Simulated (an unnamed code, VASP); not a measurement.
## Two plane-wave programs on TiTl2Te3

```
Ti Tl Te
1.0
     4.09869    0.00000    0.00000
    -2.04934    3.54957    0.00000
     0.00000    0.00000   13.10347
Ti Tl Te
1 2 3
Direct
  0.00000 0.00000 0.00000
  0.33333 0.66667 0.66488
  0.66667 0.33333 0.33512
  0.33333 0.66667 0.12079
  0.66667 0.33333 0.87921
  0.00000 0.00000 0.50000
```

Alike in both runs: functional PBE; k mesh 5 × 5 × 2; occupations gaussian, width 0.2 eV; no spin polarisation.

The unnamed code relaxed the structure, and its values are those at the end. VASP's run is a single point on that final structure, the one shown.

|  | VASP | unnamed code |
| --- | --- | --- |
| version | VASP 6.6.1 | unnamed code |
| potentials or method | VASP PAW PBE potentials, release 64 (Ti_sv, Tl_d, Te) | scalar-relativistic, plane waves, PAW |
| plane-wave cutoff (eV) | 520 | 420 |
| valence electrons in the cell | 56 | 86 |

```tsv
	VASP	unnamed code	unnamed code less VASP
gap on the k mesh at the Fermi level (eV)	none	none	-
pressure (GPa)	0.0	0.1	+0.02
rms of the force components (eV/Å)	0.009	0.009	-0.0001
```

A gap of «none» marks a metal or a gap that the smearing closes. VASP's potentials hold 56 valence electrons a cell and the unnamed code's 86, so a difference there can come from the potentials and not from the codes.

Neither program's run includes spin-orbit coupling.

Run times:

|  | unnamed code | VASP |
| --- | --- | --- |
| wall time | 40 s | not given |
| run on | 1 thread | 1 core |
| processor | Arm Neoverse V2 | virtual AMD Turin |
| launch command | `dft run input.yaml --threads 1 --pin off --max-ram 2560MiB --backend cpu --events-out ev --progress --plain --runs-dir out` | `mpirun -np 1 vasp_std > vasp.out` |

Each run was timed once on a shared host, so it is rough. The unnamed code's time covers its whole relaxation, of 6 steps. The unnamed code was a development build. These times show the scale of the cost.
